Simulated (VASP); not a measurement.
A run of VASP 6.6.1 is set up as follows.

Contents of INCAR:

```
SYSTEM = RbBr
PREC = Accurate ; ENCUT = 520
EDIFF = 1E-7 ; ISMEAR = -1
SIGMA = 0.02 ; LREAL = .FALSE.
LASPH = .TRUE. ; NELM = 80
ALGO = Normal ; ISIF = 2
LWAVE = .FALSE. ; LCHARG = .FALSE.
GGA = PE ; NBANDS = 15
```

KPOINTS

```
regular mesh
0
G
  6 6 6
  0 0 0
```

The input POSCAR:

```
RbBr
1.0
    0.0000000000      3.5393868599      3.4428708604
    3.5393868599      0.0000000000      3.4428708604
    3.5393868599      3.5393868599      0.0000000000
Rb Br
1 1
Direct
    0.0000000000      0.0000000000      0.0000000000
    0.5000000000      0.5000000000      0.5000000000
```

Potentials or basis: VASP PAW PBE potentials, release 64 (Rb_sv, Br).

Launch:

```console
$ cat potpaw_PBE.64/Rb_sv/POTCAR potpaw_PBE.64/Br/POTCAR > POTCAR
$ mpirun -np 1 vasp_std > vasp.out
```

Problem. Predict the band gap on the k mesh.

Solution. 4.18 eV.

Problem. Estimate the pressure.

Solution. 0.1 GPa.

Stress tensor (GPa, compression positive):
```
-0.16  0.00  0.00
 0.00 -0.16  0.00
 0.00  0.00  0.53
```

Caveat: the cell differs from its parent crystal (epitaxial xy strain +2.3%).

Run time: the PBE single point behind this (2 atoms in its input) took 29 s (wall time) on one MPI rank of Intel Xeon Platinum 8559C (Emerald Rapids). The host was shared, so the time is rough.
